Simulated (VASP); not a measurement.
# Si (P6_3/mmc) in VASP: further runs

The runs below take Si through single point, with LDA.

Everything below comes from runs of VASP 6.6.1. Logs are shortened: lines on timing, memory, paths and dates and some standing lists are left out, and cuts for length are marked.

## Step 1: The cell of the first run

It takes space group P6_3/mmc (No. 194, hexagonal). Conventional cell: a = 3.849 Å, b = 3.849 Å, c = 12.640 Å, α = 90.00°, β = 90.00°, γ = 120.00°. Si (site symmetry 3m) has 4 Si at 2.36 Å within 3.1 Å. Si (site symmetry 3m) has 4 Si at 2.36 to 2.38 Å within 3.1 Å.

This isn't the form of Si at room conditions, which is diamond.

## Step 2: Single point, LDA (20.27 Å³/atom)

Contents of INCAR:

```
PREC = Accurate
ENCUT = 520
EDIFF = 1E-7
ISMEAR = 0
SIGMA = 0.02
LREAL = False
LASPH = True
NELM = 60
ALGO = Normal
ISIF = 2
LWAVE = False
LCHARG = False
GGA = CA
NBANDS = 26
```

Contents of KPOINTS:

```
Automatic mesh
0
Gamma
  12 12 4
```

Contents of POSCAR:

```
Si
1.0
    3.8486885439      0.0000000000      0.0000000000
   -1.9243442720      3.3330620503      0.0000000000
    0.0000000000      0.0000000000     12.6401969712
Si
8
Direct
    0.0000000000      0.0000000000      0.4067424538
    0.0000000000      0.0000000000      0.9067424538
    0.0000000000      0.0000000000      0.0932575462
    0.0000000000      0.0000000000      0.5932575462
    0.3333333333      0.6666666667      0.3441281115
    0.6666666667      0.3333333333      0.8441281115
    0.3333333333      0.6666666667      0.1558718885
    0.6666666667      0.3333333333      0.6558718885
```

Potentials or basis: VASP PAW LDA potentials, release 64 (Si).

On the command line:

```sh
$ cat potpaw_LDA.64/Si/POTCAR > POTCAR
$ mpirun -np 1 vasp_std > vasp.out
```

OUTCAR:

```text
PREC = Accurate
   ENCUT = 520
   EDIFF = 1E-7
   ISMEAR = 0
   LREAL = False
   LASPH = True
   NELM = 60
   ISIF = 2
   GGA = CA

 ion  position               nearest neighbor table
   1  0.000  0.000  0.407-   4 2.36   5 2.36   5 2.36   5 2.36
   2  0.000  0.000  0.907-   3 2.36   6 2.36   6 2.36   6 2.36
   3  0.000  0.000  0.093-   2 2.36   7 2.36   7 2.36   7 2.36
   4  0.000  0.000  0.593-   1 2.36   8 2.36   8 2.36   8 2.36
   5  0.333  0.667  0.344-   1 2.36   1 2.36   1 2.36   7 2.38
   6  0.667  0.333  0.844-   2 2.36   2 2.36   2 2.36   8 2.38
   7  0.333  0.667  0.156-   3 2.36   3 2.36   3 2.36   5 2.38
   8  0.667  0.333  0.656-   4 2.36   4 2.36   4 2.36   6 2.38

  LATTYP: Found a hexagonal cell.
 ALAT       =     3.8486885439
 C/A-ratio  =     3.2842867972

  Lattice vectors:

 A1 = (   3.8486885439,   0.0000000000,   0.0000000000)
 A2 = (  -1.9243442720,   3.3330620503,   0.0000000000)
 A3 = (   0.0000000000,   0.0000000000,  12.6401969712)

Analysis of symmetry for initial positions (statically):
=====================================================================
 Subroutine PRICEL returns:
 Original cell was already a primitive cell.

 Routine SETGRP: Setting up the symmetry group for a
 hexagonal supercell.

 Subroutine GETGRP returns: Found 24 space group operations
 (whereof 12 operations were pure point group operations)
 out of a pool of 24 trial point group operations.

The static configuration has the point symmetry D_3d.
 The point group associated with its full space group is D_6h.

Analysis of symmetry for dynamics (positions and initial velocities):
=====================================================================
 Subroutine PRICEL returns:
 Original cell was already a primitive cell.

 Routine SETGRP: Setting up the symmetry group for a
 hexagonal supercell.

 Subroutine GETGRP returns: Found 24 space group operations
 (whereof 12 operations were pure point group operations)
 out of a pool of 24 trial point group operations.

The dynamic configuration has the point symmetry D_3d.
 The point group associated with its full space group is D_6h.

 Subroutine INISYM returns: Found 24 space group operations
 (whereof 12 operations are pure point group operations),
 and found     1 'primitive' translations

----------------------------------------------------------------------------------------

                                     Primitive cell

  volume of cell :     162.1474

  direct lattice vectors                    reciprocal lattice vectors
     3.848688544  0.000000000  0.000000000     0.259828767  0.150012209  0.000000000
    -1.924344272  3.333062050  0.000000000     0.000000000  0.300024417  0.000000000
     0.000000000  0.000000000 12.640196971     0.000000000  0.000000000  0.079112691

  length of vectors
     3.848688544  3.848688544 12.640196971     0.300024417  0.300024417  0.079112691

  position of ions in fractional coordinates (direct lattice)
     0.000000000  0.000000000  0.406742454
     0.000000000  0.000000000  0.906742454
     0.000000000  0.000000000  0.093257546
     0.000000000  0.000000000  0.593257546
     0.333333333  0.666666667  0.344128111
     0.666666667  0.333333333  0.844128111
     0.333333333  0.666666667  0.155871889
     0.666666667  0.333333333  0.655871889

  ion indices of the primitive-cell ions
   primitive index   ion index
                 1           1
                 2           2
                 3           3
                 4           4
                 5           5
                 6           6
                 7           7
                 8           8

----------------------------------------------------------------------------------------

 KPOINTS: Automatic mesh

Automatic generation of k-mesh.
 Grid dimensions read from file:
 generate k-points for:   12   12    4

 Generating k-lattice:

  Cartesian coordinates                     Fractional coordinates (reciprocal lattice)
     0.021652397  0.012501017  0.000000000     0.083333333  0.000000000  0.000000000
     0.000000000  0.025002035  0.000000000     0.000000000  0.083333333  0.000000000
     0.000000000  0.000000000  0.019778173     0.000000000  0.000000000  0.250000000

  Length of vectors
     0.025002035  0.025002035  0.019778173

  Shift w.r.t. Gamma in fractional coordinates (k-lattice)
     0.000000000  0.000000000  0.000000000

 Subroutine IBZKPT returns following result:
 ===========================================

 Found     57 irreducible k-points:

 Following reciprocal coordinates:
            Coordinates               Weight
  0.000000  0.000000  0.000000      1.000000
  0.083333 -0.000000  0.000000      6.000000
  0.166667  0.000000  0.000000      6.000000
  0.250000 -0.000000  0.000000      6.000000
  0.333333 -0.000000  0.000000      6.000000
  0.416667 -0.000000  0.000000      6.000000
[... 16 lines left out ...]
  0.250000 -0.000000  0.250000     12.000000
  0.333333 -0.000000  0.250000     12.000000
 [... further k-points ...]
   k-points           NKPTS =     57   k-points in BZ     NKDIM =     57   number of bands    NBANDS=     26
   number of dos      NEDOS =    301   number of ions     NIONS =      8
   total plane-waves  NPLWV =  86400
   dimension x,y,z NGX =    30 NGY =   30 NGZ =   96
   dimension x,y,z NGXF=    60 NGYF=   60 NGZF=  192
   ions per type =               8
   NGX,Y,Z   is equivalent  to a cutoff of  12.96, 12.96, 12.63 a.u.
   NGXF,Y,Z  is equivalent  to a cutoff of  25.92, 25.92, 25.25 a.u.
 SYSTEM =  unknown system
   PREC   = accura    normal or accurate (medium, high low for compatibility)
   ISTART =      0    job   : 0-new  1-cont  2-samecut
   ICHARG =      2    charge: 1-file 2-atom 10-const
   ISPIN  =      1    spin polarized calculation?
   LNONCOLLINEAR =      F non collinear calculations
   LSORBIT =      F    spin-orbit coupling
   LASPH  =      T    aspherical Exc in radial PAW
   ENCUT  =  520.0 eV  38.22 Ry    6.18 a.u.   7.16  7.16 23.50*2*pi/ulx,y,z
   NELM   =     60;   NELMIN=  2; NELMDL= -5     # of ELM steps
   EDIFF  = 0.1E-06   stopping-criterion for ELM
   LREAL  =      F    real-space projection
   EDIFFG = 0.1E-05   stopping-criterion for IOM
   NSW    =      0    number of steps for IOM
   IBRION =     -1    ionic relax: 0-MD 1-quasi-New 2-CG
   NFREE  =      0    steps in history (QN), initial steepest desc. (CG)
   ISIF   =      2    stress and relaxation
   ISYM   =      2    0-nonsym 1-usesym 2-fastsym
   POTIM  = 0.5000    time-step for ionic-motion
   TEBEG  =    0.0;   TEEND  =   0.0 temperature during run
   PSTRESS=    0.0 pullay stress
   NELECT =      32.0000    total number of electrons
   NUPDOWN=      -1.0000    fix difference up-down
   EMIN   =  10.00;   EMAX   =-10.00  energy-range for DOS
   EFERMI =   0.00;   METHOD = LEGACY
   ISMEAR =     0;   SIGMA  =   0.02  broadening in eV -4-tet -1-fermi 0-gaus
   EFERMI_NEDOS =   21; number of points for ismear=-14 and -15
   IALGO  =     38    algorithm
   IMIX   =      4    mixing-type and parameters
     AMIX     =   0.40;   BMIX     =  1.00
     AMIX_MAG =   1.60;   BMIX_MAG =  1.00
  volume/ion in A,a.u.               =      20.27       136.78
  Fermi-wavevector in a.u.,A,eV,Ry     =   0.953136  1.801166 12.360458  0.908468
  Thomas-Fermi vector in A             =   2.081763
   LORBIT       =      0    0 simple, 1 ext, 2 COOP (PROOUT), +10 PAW based schemes
   GGA     = CA    functional components
   LHFCALC =     F    Hartree Fock is set to
   AEXX    =    0.0000 exact exchange contribution
   IVDW    =     0    specifies the selected vdW correction
   LEPSILON=     F    determine dielectric tensor
   LRPA    =     F    only Hartree local field effects (RPA)
 non-spin polarized calculation
 Gauss-broadening in eV      SIGMA  =   0.02
  energy-cutoff  :      520.00
  volume of cell :      162.15
 maximum number of plane-waves:      4395
 NGX is ok and might be reduce to    30

 number of electron      32.0000001 magnetization

 Free energy of the ion-electron system (eV)
  ---------------------------------------------------
  ext. energy  EPLUGINS =         0.00000000
  ---------------------------------------------------
  free energy    TOTEN  =       -47.62166894 eV

  energy without entropy =      -47.62166894  energy(sigma->0) =      -47.62166894

 E-fermi :   5.8513     XC(G=0):  -9.5582

 val. band max:        5.7529126732   @ k =   0.0000   0.0000   0.0000
 cond. band min:       6.2349439660   @ k =   0.5000  -0.0000   0.0000
 fundamental gap:      0.4820312928
 Fermi energy:         5.8512612074

 k-point     1 :       0.0000    0.0000    0.0000
  band No.  band energies     occupation
      1      -6.2384      2.00000
      2      -5.4587      2.00000
      3      -5.4427      2.00000
      4      -3.9486      2.00000
      5      -1.2930      2.00000
      6       1.6803      2.00000
[... 18 lines left out ...]
     25       8.8822      0.00000
     26       9.3216      0.00000

 k-point     2 :       0.0833   -0.0000    0.0000
  band No.  band energies     occupation
      1      -6.1582      2.00000
      2      -5.3792      2.00000
      3      -5.3636      2.00000
      4      -3.8677      2.00000
      5      -1.2511      2.00000
      6       1.6839      2.00000
[... 18 lines left out ...]
     25       8.9592      0.00000
     26       9.4749      0.00000

 k-point     3 :       0.1667    0.0000    0.0000
  band No.  band energies     occupation
      1      -5.9195      2.00000
      2      -5.1428      2.00000
      3      -5.1291      2.00000
      4      -3.6269      2.00000
      5      -1.1527      2.00000
      6       1.5857      2.00000
[... 572 lines left out ...]
 k-point    23 :       0.2500   -0.0000    0.2500
  band No.  band energies     occupation
      1      -5.4796      2.00000
      2      -5.0874      2.00000
      3      -4.3419      2.00000
      4      -3.4435      2.00000
      5      -0.8551      2.00000
      6       0.3855      2.00000
[... 18 lines left out ...]
     25      10.1701      0.00000
     26      10.8613      0.00000

 k-point    24 :       0.3333   -0.0000    0.2500
  band No.  band energies     occupation
      1      -4.9572      2.00000
      2      -4.5750      2.00000
      3      -3.8479      2.00000
      4      -2.9463      2.00000
      5      -1.1964      2.00000
      6      -0.3864      2.00000
[... 18 lines left out ...]
     25      10.4768      0.00000
     26      10.6843      0.00000

 [... further k-points ...]

------------------------ aborting loop because EDIFF is reached ----------------------------------------

  FORCE on cell =-STRESS in cart. coord.  units (eV):
  Direction    XX          YY          ZZ          XY          YZ          ZX
  --------------------------------------------------------------------------------------
  -------------------------------------------------------------------------------------
  Total       -2.6950832     -2.6950832     -2.6584718      0.0000000     -0.0000000      0.0000000
  in kB      -26.6300973    -26.6300973    -26.2683406      0.0000000     -0.0000000      0.0000000
  external PRESSURE =     -26.5095117 kB  Pullay stress =       0.0000000 kB

 VOLUME and BASIS-vectors are now :
 -----------------------------------------------------------------------------
  energy-cutoff  :      520.00
  volume of cell :      162.15
      direct lattice vectors                 reciprocal lattice vectors
     3.848688544  0.000000000  0.000000000     0.259828767  0.150012209  0.000000000
    -1.924344272  3.333062050  0.000000000     0.000000000  0.300024417  0.000000000
     0.000000000  0.000000000 12.640196971     0.000000000  0.000000000  0.079112691

 POSITION                                       TOTAL-FORCE (eV/Angst)
 -----------------------------------------------------------------------------------
      0.00000      0.00000      5.14130        -0.000000      0.000000      0.003042
      0.00000      0.00000     11.46140         0.000000     -0.000000      0.003042
      0.00000      0.00000      1.17879        -0.000000      0.000000     -0.003042
      0.00000      0.00000      7.49889         0.000000     -0.000000     -0.003042
     -0.00000      2.22204      4.34985        -0.000000      0.000000     -0.000768
      1.92434      1.11102     10.66995         0.000000     -0.000000     -0.000768
     -0.00000      2.22204      1.97025        -0.000000      0.000000      0.000768
      1.92434      1.11102      8.29035         0.000000     -0.000000      0.000768
 -----------------------------------------------------------------------------------
    total drift:                               -0.000000      0.000000     -0.000000

  FREE ENERGIE OF THE ION-ELECTRON SYSTEM (eV)
  ---------------------------------------------------
  free  energy   TOTEN  =       -47.6216689364 eV

  energy  without entropy=      -47.6216689364  energy(sigma->0) =      -47.62166894
```

Run time: 3 min. Hardware: 1 thread of Intel Xeon Platinum 8488C (Sapphire Rapids), shared host; peak memory 0.31 GiB.

Results:

| Item | Value |
| --- | --- |
| Free energy | -47.6217 eV |
| Pressure | -2.7 GPa |
| Largest force | 0.003 eV/Å |
| Band gap on the k mesh | 0.48 eV (least direct gap 1.14 eV) |

Forces on the atoms (eV/Å):
```
Si   0.000  0.000  0.003
Si   0.000  0.000  0.003
Si   0.000  0.000 -0.003
Si   0.000  0.000 -0.003
Si   0.000  0.000 -0.001
Si   0.000  0.000 -0.001
Si   0.000  0.000  0.001
Si   0.000  0.000  0.001
```

Levels at points of the mesh, in eV from the valence-band top:
```
           k point  band 14  band 15  band 16  band 17  band 18  band 19
(0.00, 0.00, 0.00)    -0.15     0.00     0.00     1.14     1.62     2.00
(0.50, 0.00, 0.00)    -2.20    -1.69    -1.29     0.48     0.66     0.99
(0.00, 0.00, 0.50)    -0.30    -0.30    -0.30     1.30     1.30     2.46
(0.50, 0.00, 0.50)    -2.47    -1.65    -1.65     0.67     0.67     1.84
```

A k mesh can miss the band edges.

## Step 3: Single point, LDA (20.86 Å³/atom)

This run uses another cell than the first one, of 20.86 Å³/atom.

Contents of INCAR:

```
PREC     = Accurate       # precision mode
ENCUT    = 520            # plane-wave cutoff, eV
EDIFF    = 1E-7           # SCF threshold, eV
ISMEAR   = 0              # smearing method
SIGMA    = 0.02           # smearing width, eV
LREAL    = F              # projectors in reciprocal space
LASPH    = T              # aspherical terms in the spheres
NELM     = 80             # most SCF steps
ALGO     = Normal         # electronic algorithm
ISIF     = 2              # what is computed and relaxed
LWAVE    = F              # write WAVECAR
LCHARG   = T              # write CHGCAR
LELF     = T              # ELF
LVHAR    = T            
NBANDS   = 26             # bands
```

Contents of KPOINTS:

```
regular mesh
0
Gamma
  12 12 4
```

POSCAR, as its differences from that of step 2:

```diff
@@ -2,5 +2,5 @@
 1.0
-    3.8486885439      0.0000000000      0.0000000000
-   -1.9243442720      3.3330620503      0.0000000000
-    0.0000000000      0.0000000000     12.6401969712
+    3.8856974349      0.0000000000      0.0000000000
+   -1.9428487175      3.3651126900      0.0000000000
+    0.0000000000      0.0000000000     12.7617447831
 Si
```

Potentials or basis: VASP PAW LDA potentials, release 64 (Si).

On the command line:

```sh
$ cat potpaw_LDA.64/Si/POTCAR > POTCAR
$ mpirun -np 1 vasp_std > vasp.out
```

Run time: 3.3 min. Hardware: 1 thread of Intel Xeon Platinum 8488C (Sapphire Rapids), shared host; peak memory 0.31 GiB.

Results (log left out):

```
Free energy            : -47.5093 eV
Pressure               : -4.9 GPa
Largest force          : 0.007 eV/Å
Band gap on the k mesh : 0.53 eV (least direct gap 1.05 eV)
```

Forces in eV/Å, atoms in the order of the input:
```
Si   0.000  0.000  0.002
Si   0.000  0.000  0.002
Si   0.000  0.000 -0.002
Si   0.000  0.000 -0.002
Si   0.000  0.000  0.007
Si   0.000  0.000  0.007
Si   0.000  0.000 -0.007
Si   0.000  0.000 -0.007
```

Levels at points of the mesh, in eV from the valence-band top:
```csv
k point,band 14,band 15,band 16,band 17,band 18,band 19
"(0.00, 0.00, 0.00)",-0.14,0.00,0.00,1.05,1.53,1.90
"(0.50, 0.00, 0.00)",-2.15,-1.64,-1.26,0.53,0.67,0.95
"(0.00, 0.00, 0.50)",-0.29,-0.29,-0.29,1.21,1.21,2.37
"(0.50, 0.00, 0.50)",-2.40,-1.61,-1.61,0.71,0.71,1.82
```

Caveat: the cell stands under tension.
